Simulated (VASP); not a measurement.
# K (P-1) in VASP: single point with PBEsol

Aim: the single point of K with PBEsol.

Program: VASP 6.6.1. These are calculated values, not measurements. Logs are shortened: lines on timing, memory, paths and dates and some standing lists are left out, and cuts for length are marked.

## (1) The cell of the first run

The typed cell holds 2 atoms: a = 4.757 Å, b = 4.751 Å, c = 7.847 Å, α = 89.97°, β = 89.74°, γ = 118.36°.

## (2) Single point, PBEsol (atoms moved at random and the cell strained at random)

Contents of INCAR:

```
PREC = Accurate
ENCUT = 520
EDIFF = 1E-6
ISMEAR = 0
SIGMA = 0.1
LREAL = False
LASPH = True
NELM = 100
ALGO = Fast
ISIF = 2
LWAVE = False
LCHARG = True
GGA = PS
LELF = True
LVHAR = True
NBANDS = 16
```

Contents of KPOINTS:

```
Automatic mesh
0
Gamma
  10 10 6
```

Contents of POSCAR:

```
K
1.0
    2.4388038917     -4.0848150371      0.0109276588
    2.4327324760      4.0811580936      0.0012133937
    0.0194513770     -0.0093741576      7.8466386291
K
2
Direct
    0.8210819084      0.1693978462      0.2545610498
    0.1789180916      0.8306021538      0.7454389502
```

Potentials or basis: VASP PAW PBE potentials, release 64 (K_sv).

On the command line:

```sh
cat potpaw_PBE.64/K_sv/POTCAR > POTCAR
mpirun -np 1 vasp_std > vasp.out
```

OUTCAR:

```text
PREC = Accurate
   ENCUT = 520
   EDIFF = 1E-6
   ISMEAR = 0
   LREAL = False
   LASPH = True
   NELM = 100
   ISIF = 2
   GGA = PS

 ion  position               nearest neighbor table
   1  0.821  0.169  0.255-
   2  0.179  0.831  0.745-

  LATTYP: Found a triclinic cell.
 ALAT       =     4.8715528695
 B/A-ratio  =     0.9752977593
 C/A-ratio  =     1.6107119328
 COS(alpha) =     0.0004984721
 COS(beta)  =     0.0049720481
 COS(gamma) =     0.5113773739

  Lattice vectors:

 A1 = (   4.8715363677,  -0.0036569435,   0.0121410525)
 A2 = (   2.4327324760,   4.0811580936,   0.0012133937)
 A3 = (   0.0194513770,  -0.0093741576,   7.8466386291)

Analysis of symmetry for initial positions (statically):
=====================================================================
 Subroutine PRICEL returns:
 Original cell was already a primitive cell.

 Routine SETGRP: Setting up the symmetry group for a
 triclinic supercell.

 Subroutine GETGRP returns: Found  2 space group operations
 (whereof  2 operations were pure point group operations)
 out of a pool of  2 trial point group operations.

The static configuration has the point symmetry S_2 .

Analysis of symmetry for dynamics (positions and initial velocities):
=====================================================================
 Subroutine PRICEL returns:
 Original cell was already a primitive cell.

 Routine SETGRP: Setting up the symmetry group for a
 triclinic supercell.

 Subroutine GETGRP returns: Found  2 space group operations
 (whereof  2 operations were pure point group operations)
 out of a pool of  2 trial point group operations.

The dynamic configuration has the point symmetry S_2 .

 Subroutine INISYM returns: Found  2 space group operations
 (whereof  2 operations are pure point group operations),
 and found     1 'primitive' translations

----------------------------------------------------------------------------------------

                                     Primitive cell

  volume of cell :     156.0716

  direct lattice vectors                    reciprocal lattice vectors
[... 75 lines left out ...]
   NGX,Y,Z   is equivalent  to a cutoff of  12.58, 12.60, 12.71 a.u.
   NGXF,Y,Z  is equivalent  to a cutoff of  25.16, 25.19, 25.42 a.u.
 SYSTEM =  unknown system
   PREC   = accura    normal or accurate (medium, high low for compatibility)
   ISTART =      0    job   : 0-new  1-cont  2-samecut
   ICHARG =      2    charge: 1-file 2-atom 10-const
   ISPIN  =      1    spin polarized calculation?
   LNONCOLLINEAR =      F non collinear calculations
   LSORBIT =      F    spin-orbit coupling
   LASPH  =      T    aspherical Exc in radial PAW
   ENCUT  =  520.0 eV  38.22 Ry    6.18 a.u.   8.85  8.83 14.59*2*pi/ulx,y,z
   NELM   =    100;   NELMIN=  2; NELMDL= -5     # of ELM steps
   EDIFF  = 0.1E-05   stopping-criterion for ELM
   LREAL  =      F    real-space projection
   EDIFFG = 0.1E-04   stopping-criterion for IOM
   NSW    =      0    number of steps for IOM
   IBRION =     -1    ionic relax: 0-MD 1-quasi-New 2-CG
   NFREE  =      0    steps in history (QN), initial steepest desc. (CG)
   ISIF   =      2    stress and relaxation
   ISYM   =      2    0-nonsym 1-usesym 2-fastsym
   POTIM  = 0.5000    time-step for ionic-motion
   TEBEG  =    0.0;   TEEND  =   0.0 temperature during run
   PSTRESS=    0.0 pullay stress
   NELECT =      18.0000    total number of electrons
   NUPDOWN=      -1.0000    fix difference up-down
   EMIN   =  10.00;   EMAX   =-10.00  energy-range for DOS
   EFERMI =   0.00;   METHOD = LEGACY
   ISMEAR =     0;   SIGMA  =   0.10  broadening in eV -4-tet -1-fermi 0-gaus
   EFERMI_NEDOS =   21; number of points for ismear=-14 and -15
   IALGO  =     68    algorithm
   IMIX   =      4    mixing-type and parameters
     AMIX     =   0.40;   BMIX     =  1.00
     AMIX_MAG =   1.60;   BMIX_MAG =  1.00
  volume/ion in A,a.u.               =      78.04       526.61
  Fermi-wavevector in a.u.,A,eV,Ry     =   0.796876  1.505878  8.639864  0.635012
  Thomas-Fermi vector in A             =   1.903485
   LORBIT       =      0    0 simple, 1 ext, 2 COOP (PROOUT), +10 PAW based schemes
   GGA     = PS    functional components
   LHFCALC =     F    Hartree Fock is set to
   AEXX    =    0.0000 exact exchange contribution
   IVDW    =     0    specifies the selected vdW correction
   LEPSILON=     F    determine dielectric tensor
   LRPA    =     F    only Hartree local field effects (RPA)
 non-spin polarized calculation
 RMM-DIIS sequential band-by-band and
 Gauss-broadening in eV      SIGMA  =   0.10
  energy-cutoff  :      520.00
  volume of cell :      156.07
 maximum number of plane-waves:      4235
   NGX = 17   NGY = 17   NGZ = 29

 number of electron      18.0000001 magnetization

 Free energy of the ion-electron system (eV)
  ---------------------------------------------------
  ext. energy  EPLUGINS =         0.00000000
  ---------------------------------------------------
  free energy    TOTEN  =        -2.25811688 eV

  energy without entropy =       -2.25048377  energy(sigma->0) =       -2.25430032

 E-fermi :  -0.3008     XC(G=0):  -5.5505

 val. band max:       -0.3015019712   @ k =  -0.3000   0.5000   0.3333
 cond. band min:      -0.2999323849   @ k =   0.5000   0.3000   0.3333
 fundamental gap:      0.0015695863
 Fermi energy:        -0.3008351488

 k-point     1 :       0.0000    0.0000    0.0000
  band No.  band energies     occupation
      1     -32.3176      2.00000
      2     -32.3148      2.00000
      3     -15.8857      2.00000
      4     -15.8408      2.00000
      5     -15.8378      2.00000
      6     -15.8317      2.00000
[... 433 lines left out ...]
      3     -15.8751      2.00000
      4     -15.8611      2.00000
      5     -15.8570      2.00000
      6     -15.8464      2.00000
[... 8 lines left out ...]
     15       3.6932      0.00000
     16       4.0211      0.00000

 [... further k-points ...]
[... 5 lines left out ...]
  --------------------------------------------------------------------------------------
  -------------------------------------------------------------------------------------
  Total       -0.2976723     -0.2433016     -0.3173787     -0.0074109      0.0028004     -0.0082386
  in kB       -3.0558010     -2.4976493     -3.2580993     -0.0760778      0.0287477     -0.0845741
  external PRESSURE =      -2.9371832 kB  Pullay stress =       0.0000000 kB

 VOLUME and BASIS-vectors are now :
 -----------------------------------------------------------------------------
  energy-cutoff  :      520.00
  volume of cell :      156.07
      direct lattice vectors                 reciprocal lattice vectors
     2.438803892 -4.084815037  0.010927659     0.205183868 -0.122307604 -0.000654757
     2.432732476  4.081158094  0.001213394     0.205366995  0.122611639 -0.000362613
     0.019451377 -0.009374158  7.846638629    -0.000317508  0.000151372  0.127444074

 POSITION                                       TOTAL-FORCE (eV/Angst)
 -----------------------------------------------------------------------------------
      2.41951     -2.66501      2.00663         0.003455     -0.000303     -0.022661
      2.47148      2.65198      5.85215        -0.003455      0.000303      0.022661
 -----------------------------------------------------------------------------------
    total drift:                                0.000000      0.000000     -0.000000

  FREE ENERGIE OF THE ION-ELECTRON SYSTEM (eV)
  ---------------------------------------------------
  free  energy   TOTEN  =        -2.2581168797 eV

  energy  without entropy=       -2.2504837662  energy(sigma->0) =       -2.25430032
```

OSZICAR:

```text
N       E                     dE             d eps       ncg     rms          rms(c)
DAV:   1     0.111635143038E+03    0.11164E+03   -0.75297E+03  9728   0.880E+02
DAV:   2     0.619748376631E+01   -0.10544E+03   -0.10313E+03 11928   0.259E+02
DAV:   3    -0.192637685047E+01   -0.81239E+01   -0.81024E+01 18448   0.513E+01
DAV:   4    -0.225521469368E+01   -0.32884E+00   -0.32874E+00 13704   0.828E+00
DAV:   5    -0.226156492201E+01   -0.63502E-02   -0.63499E-02 16336   0.880E-01    0.251E+00
RMM:   6    -0.225861738379E+01    0.29475E-02   -0.49223E-03 12499   0.452E-01    0.164E+00
RMM:   7    -0.225795573392E+01    0.66165E-03   -0.12072E-02 13938   0.610E-01    0.131E-01
RMM:   8    -0.225804600485E+01   -0.90271E-04   -0.19484E-03 14933   0.331E-01    0.448E-02
RMM:   9    -0.225809902995E+01   -0.53025E-04   -0.24334E-04 15310   0.847E-02    0.258E-02
RMM:  10    -0.225811334536E+01   -0.14315E-04   -0.59885E-05 16544   0.387E-02    0.444E-03
RMM:  11    -0.225811589146E+01   -0.25461E-05   -0.21406E-05 16918   0.189E-02    0.285E-03
RMM:  12    -0.225811687974E+01   -0.98828E-06   -0.78029E-06 13445   0.111E-02
   1 F= -.22581169E+01 E0= -.22543003E+01  d E =-.763311E-02
```

Wall time 9.9 min (1 thread of Intel Xeon Platinum 8259CL at 2.50GHz (Skylake/Cascade Lake), shared host); peak memory 0.7 GiB.

Results:

```
Free energy            : -2.2581 eV
Pressure               : -0.3 GPa
Largest force          : 0.023 eV/Å
Band gap on the k mesh : zero (band 9 reaches 0.63 eV, above the bottom of band 10 at -1.66 eV)
```

Forces in eV/Å, atoms in the order of the input:
```
K    0.003  0.000 -0.023
K   -0.003  0.000  0.023
```

Caveat: the cell differs from its parent crystal (atoms moved at random and the cell strained at random); the PAW data sets were made with another functional, which shifts forces and pressure a little.
